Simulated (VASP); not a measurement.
# GaSb in VASP: single point with PBEsol

Aim: the single point of GaSb with PBEsol.

Program: VASP 6.6.1. These are calculated values, not measurements. Logs are shortened: lines on timing, memory, paths and dates and some standing lists are left out, and cuts for length are marked.

### 1 The cell of the first run

The cell holds layers of an interface, 6 atoms: a = 4.354 Å, b = 4.354 Å, c = 10.525 Å, α = 90.00°, β = 90.00°, γ = 120.00°.

### 2 Single point, PBEsol

INCAR reads:

```
SYSTEM = GaSb
PREC = Accurate
ENCUT = 400
EDIFF = 1E-6
ISMEAR = -1
SIGMA = 0.05
LREAL = .False.
LASPH = .True.
NELM = 120
ALGO = Normal
ISIF = 2
LWAVE = .False.
LCHARG = .True.
GGA = PS
LELF = .True.
LVHAR = .True.
NBANDS = 36
GGA_COMPAT = .False.
```

KPOINTS reads:

```
Automatic mesh
0
Gamma
  6 6 3
  0 0 0
```

POSCAR reads:

```
GaSb
1.0
    3.0786230000     -3.0786230000      0.0000000000
    0.0000000000      3.0786230000     -3.0786230000
    6.0768270545      6.0768270545      6.0768270545
Ga Sb
3 3
Direct
    0.0000000000      0.0000000000      0.9992310000
    0.3333330000      0.6666670000      0.3325640000
    0.6666670000      0.3333330000      0.6658980000
    0.0000000000      0.0000000000      0.2507690000
    0.3333330000      0.6666670000      0.5841020000
    0.6666670000      0.3333330000      0.9174360000
```

Potentials or basis: VASP PAW PBE potentials, release 64 (Ga_d, Sb).

Started as:

```console
$ cat potpaw_PBE.64/Ga_d/POTCAR potpaw_PBE.64/Sb/POTCAR > POTCAR
$ mpirun -np 1 vasp_std > vasp.out
```

OUTCAR:

```text
SYSTEM = GaSb
   PREC = Accurate
   ENCUT = 400
   EDIFF = 1E-6
   ISMEAR = -1
   LREAL = .False.
   LASPH = .True.
   NELM = 120
   ISIF = 2
   GGA = PS

 ion  position               nearest neighbor table
   1  0.000  0.000  0.999-   4 2.65   6 2.66   6 2.66   6 2.66
   2  0.333  0.667  0.333-   5 2.65   4 2.66   4 2.66   4 2.66
   3  0.667  0.333  0.666-   6 2.65   5 2.66   5 2.66   5 2.66
   4  0.000  0.000  0.251-   1 2.65   2 2.66   2 2.66   2 2.66
   5  0.333  0.667  0.584-   2 2.65   3 2.66   3 2.66   3 2.66
   6  0.667  0.333  0.917-   3 2.65   1 2.66   1 2.66   1 2.66

  LATTYP: Found a hexagonal cell.
 ALAT       =     4.3538304000
 C/A-ratio  =     2.4174972932

  Lattice vectors:

 A1 = (   3.0786230000,  -3.0786230000,   0.0000000000)
 A2 = (   0.0000000000,   3.0786230000,  -3.0786230000)
 A3 = (   6.0768270545,   6.0768270545,   6.0768270545)

Analysis of symmetry for initial positions (statically):
=====================================================================
 Subroutine PRICEL returns following result:

  LATTYP: Found a trigonal (rhomboedric) cell.
 ALAT       =     4.3159994762
 COS(alpha) =     0.4911965685

  Lattice vectors:

 A1 = (   3.0518136330,  -0.0268062884,   3.0518136330)
 A2 = (   3.0518136330,   3.0518167116,  -0.0268093670)
 A3 = (  -0.0268002115,   3.0518166312,   3.0518227885)

   3 primitive cells build up your supercell.

 Routine SETGRP: Setting up the symmetry group for a
 hexagonal supercell.

 Subroutine GETGRP returns: Found  6 space group operations
 (whereof  6 operations were pure point group operations)
 out of a pool of 24 trial point group operations.

The static configuration has the point symmetry C_3v.

Analysis of symmetry for dynamics (positions and initial velocities):
=====================================================================
 Subroutine PRICEL returns following result:

  LATTYP: Found a trigonal (rhomboedric) cell.
 ALAT       =     4.3159994762
 COS(alpha) =     0.4911965685

  Lattice vectors:

 A1 = (   3.0518136330,  -0.0268062884,   3.0518136330)
 A2 = (   3.0518136330,   3.0518167116,  -0.0268093670)
 A3 = (  -0.0268002115,   3.0518166312,   3.0518227885)

   3 primitive cells build up your supercell.

 Routine SETGRP: Setting up the symmetry group for a
 hexagonal supercell.

 Subroutine GETGRP returns: Found  6 space group operations
 (whereof  6 operations were pure point group operations)
 out of a pool of 24 trial point group operations.

The dynamic configuration has the point symmetry C_3v.

 Subroutine INISYM returns: Found  6 space group operations
 (whereof  6 operations are pure point group operations),
 and found     3 'primitive' translations

----------------------------------------------------------------------------------------

                                     Primitive cell

  volume of cell :      57.5956

  direct lattice vectors                    reciprocal lattice vectors
     3.051813633 -0.026806288  3.051813633     0.163127352 -0.161694167  0.163126378
     3.051813633  3.051816712 -0.026809367     0.163126702  0.163126702 -0.161693842
    -0.026800212  3.051816631  3.051822788    -0.161693842  0.163126702  0.163126702

  length of vectors
     4.315999476  4.316001672  4.316008032     0.281719278  0.281718904  0.281718904

  position of ions in fractional coordinates (direct lattice)
     0.999231000  0.999231000  0.999231000
     0.250769000  0.250769000  0.250769000

  ion indices of the primitive-cell ions
   primitive index   ion index
                 1           1
                 2           4

----------------------------------------------------------------------------------------

 KPOINTS: Automatic mesh

Automatic generation of k-mesh.
 Grid dimensions read from file:
 generate k-points for:    6    6    3

 Generating k-lattice:

  Cartesian coordinates                     Fractional coordinates (reciprocal lattice)
     0.036091172 -0.018045586 -0.018045586     0.166666667  0.000000000  0.000000000
     0.018045586  0.018045586 -0.036091172     0.000000000  0.166666667  0.000000000
     0.018284396  0.018284396  0.018284396     0.000000000  0.000000000  0.333333333

  Length of vectors
     0.044202477  0.044202477  0.031669503

  Shift w.r.t. Gamma in fractional coordinates (k-lattice)
     0.000000000  0.000000000  0.000000000

 Subroutine IBZKPT returns following result:
 ===========================================

 Found     17 irreducible k-points:

 Following reciprocal coordinates:
            Coordinates               Weight
  0.000000  0.000000  0.000000      1.000000
  0.166667  0.000000  0.000000      6.000000
  0.333333  0.000000  0.000000      6.000000
  0.500000  0.000000  0.000000      3.000000
  0.166667  0.166667  0.000000      6.000000
  0.333333  0.166667  0.000000     12.000000
[... 9 lines left out ...]
 -0.166667  0.500000  0.333333     12.000000
  0.333333  0.333333  0.333333      4.000000
   k-points           NKPTS =     17   k-points in BZ     NKDIM =     17   number of bands    NBANDS=     36
   number of dos      NEDOS =    301   number of ions     NIONS =      6
   total plane-waves  NPLWV =  54880
   dimension x,y,z NGX =    28 NGY =   28 NGZ =   70
   dimension x,y,z NGXF=    56 NGYF=   56 NGZF=  140
   ions per type =               3   3
   NGX,Y,Z   is equivalent  to a cutoff of  10.69, 10.69, 11.06 a.u.
   NGXF,Y,Z  is equivalent  to a cutoff of  21.38, 21.38, 22.11 a.u.
 SYSTEM =  GaSb
   PREC   = accura    normal or accurate (medium, high low for compatibility)
   ISTART =      0    job   : 0-new  1-cont  2-samecut
   ICHARG =      2    charge: 1-file 2-atom 10-const
   ISPIN  =      1    spin polarized calculation?
   LNONCOLLINEAR =      F non collinear calculations
   LSORBIT =      F    spin-orbit coupling
   LASPH  =      T    aspherical Exc in radial PAW
   ENCUT  =  400.0 eV  29.40 Ry    5.42 a.u.   7.10  7.10 17.16*2*pi/ulx,y,z
   NELM   =    120;   NELMIN=  2; NELMDL= -5     # of ELM steps
   EDIFF  = 0.1E-05   stopping-criterion for ELM
   LREAL  =      F    real-space projection
   EDIFFG = 0.1E-04   stopping-criterion for IOM
   NSW    =      0    number of steps for IOM
   IBRION =     -1    ionic relax: 0-MD 1-quasi-New 2-CG
   NFREE  =      0    steps in history (QN), initial steepest desc. (CG)
   ISIF   =      2    stress and relaxation
   ISYM   =      2    0-nonsym 1-usesym 2-fastsym
   POTIM  = 0.5000    time-step for ionic-motion
   TEBEG  =    0.0;   TEEND  =   0.0 temperature during run
   PSTRESS=    0.0 pullay stress
   NELECT =      54.0000    total number of electrons
   NUPDOWN=      -1.0000    fix difference up-down
   EMIN   =  10.00;   EMAX   =-10.00  energy-range for DOS
   EFERMI =   0.00;   METHOD = LEGACY
   ISMEAR =    -1;   SIGMA  =   0.05  broadening in eV -4-tet -1-fermi 0-gaus
   EFERMI_NEDOS =   21; number of points for ismear=-14 and -15
   IALGO  =     38    algorithm
   IMIX   =      4    mixing-type and parameters
     AMIX     =   0.40;   BMIX     =  1.00
     AMIX_MAG =   1.60;   BMIX_MAG =  1.00
  volume/ion in A,a.u.               =      28.80       194.34
  Fermi-wavevector in a.u.,A,eV,Ry     =   1.110970  2.099429 16.793053  1.234255
  Thomas-Fermi vector in A             =   2.247528
   LORBIT       =      0    0 simple, 1 ext, 2 COOP (PROOUT), +10 PAW based schemes
   GGA     = PS    functional components
   LHFCALC =     F    Hartree Fock is set to
   AEXX    =    0.0000 exact exchange contribution
   IVDW    =     0    specifies the selected vdW correction
   LEPSILON=     F    determine dielectric tensor
   LRPA    =     F    only Hartree local field effects (RPA)
 non-spin polarized calculation
  energy-cutoff  :      400.00
  volume of cell :      172.79
 maximum number of plane-waves:      3156
   NGX = 15   NGY = 15   NGZ = 35

 number of electron      53.9999994 magnetization

 Free energy of the ion-electron system (eV)
  ---------------------------------------------------
  ext. energy  EPLUGINS =         0.00000000
  ---------------------------------------------------
  free energy    TOTEN  =       -24.40998827 eV

  energy without entropy =      -24.40801665  energy(sigma->0) =      -24.40900246

 E-fermi :   4.7228     XC(G=0):  -9.2388

 val. band max:        4.6362089905   @ k =   0.0000   0.0000   0.0000
 cond. band min:       4.7548532020   @ k =   0.0000   0.0000   0.0000
 fundamental gap:      0.1186442115
 Fermi energy:         4.7228061092

 k-point     1 :       0.0000    0.0000    0.0000
  band No.  band energies     occupation
      1     -10.3360      2.00000
      2     -10.3359      2.00000
      3     -10.3133      2.00000
      4     -10.3117      2.00000
      5     -10.3117      2.00000
      6     -10.3030      2.00000
[... 28 lines left out ...]
     35       8.3717      0.00000
     36       8.3717      0.00000

 k-point     2 :       0.1667    0.0000    0.0000
  band No.  band energies     occupation
      1     -10.3409      2.00000
      2     -10.3388      2.00000
      3     -10.3184      2.00000
      4     -10.3106      2.00000
      5     -10.3084      2.00000
      6     -10.3011      2.00000
[... 28 lines left out ...]
     35       8.5908      0.00000
     36       8.7246      0.00000

 k-point     3 :       0.3333    0.0000    0.0000
  band No.  band energies     occupation
      1     -10.3518      2.00000
      2     -10.3430      2.00000
      3     -10.3325      2.00000
      4     -10.3048      2.00000
      5     -10.3020      2.00000
      6     -10.2993      2.00000
[... 28 lines left out ...]
     35       9.5032      0.00000
     36       9.8242      0.00000
[... 469 lines left out ...]
 k-point    16 :      -0.1667    0.5000    0.3333
  band No.  band energies     occupation
      1     -10.3497      2.00000
      2     -10.3494      2.00000
      3     -10.3396      2.00000
      4     -10.3013      2.00000
      5     -10.2997      2.00000
      6     -10.2966      2.00000
[... 28 lines left out ...]
     35       9.4189      0.00000
     36      10.3212      0.00000

 k-point    17 :       0.3333    0.3333    0.3333
  band No.  band energies     occupation
      1     -10.3475      2.00000
      2     -10.3474      2.00000
      3     -10.3473      2.00000
      4     -10.2972      2.00000
      5     -10.2971      2.00000
      6     -10.2971      2.00000
[... 28 lines left out ...]
     35       9.9200      0.00000
     36       9.9201      0.00000

------------------------ aborting loop because EDIFF is reached ----------------------------------------

  FORCE on cell =-STRESS in cart. coord.  units (eV):
  Direction    XX          YY          ZZ          XY          YZ          ZX
  --------------------------------------------------------------------------------------
  -------------------------------------------------------------------------------------
  Total       -0.5308143     -0.5308143     -0.5308143      0.2503881      0.2503881      0.2503881
  in kB       -4.9220052     -4.9220052     -4.9220052      2.3217375      2.3217375      2.3217375
  external PRESSURE =      -4.9220052 kB  Pullay stress =       0.0000000 kB

 VOLUME and BASIS-vectors are now :
 -----------------------------------------------------------------------------
  energy-cutoff  :      400.00
  volume of cell :      172.79
      direct lattice vectors                 reciprocal lattice vectors
     3.078623000 -3.078623000  0.000000000     0.216547030 -0.108273515 -0.108273515
     0.000000000  3.078623000 -3.078623000     0.108273515  0.108273515 -0.216547030
     6.076827054  6.076827054  6.076827054     0.054853187  0.054853187  0.054853187

 POSITION                                       TOTAL-FORCE (eV/Angst)
 -----------------------------------------------------------------------------------
      6.07215      6.07215      6.07215         0.003263      0.003263      0.003263
      3.04714      3.04714     -0.03148         0.003263      0.003263      0.003263
      6.09896      3.02034      3.02034         0.003263      0.003263      0.003263
      1.52388      1.52388      1.52388        -0.003263     -0.003263     -0.003263
      4.57569      4.57570      1.49707        -0.003263     -0.003263     -0.003263
      7.62752      4.54889      4.54889        -0.003263     -0.003263     -0.003263
 -----------------------------------------------------------------------------------
    total drift:                               -0.000437     -0.000429     -0.000434

  FREE ENERGIE OF THE ION-ELECTRON SYSTEM (eV)
  ---------------------------------------------------
  free  energy   TOTEN  =       -24.4099882746 eV

  energy  without entropy=      -24.4080166463  energy(sigma->0) =      -24.40900246
```

Wall time 34 s (1 thread of Intel Xeon 6975P-C (Granite Rapids), shared host); peak memory 0.24 GiB.

Results:

```yaml
Free_energy: -24.4100 eV
Pressure: -0.5 GPa
Largest_force: 0.006 eV/Å
Band_gap_on_the_k_mesh: 0.12 eV
```

Forces on the atoms (eV/Å):
```
Ga   0.003  0.003  0.003
Ga   0.003  0.003  0.003
Ga   0.003  0.003  0.003
Sb  -0.003 -0.003 -0.003
Sb  -0.003 -0.003 -0.003
Sb  -0.003 -0.003 -0.003
```

Caveat: the PAW data sets were made with another functional, which shifts forces and pressure a little; spin-orbit coupling is left out, which moves the levels of the heavy elements.
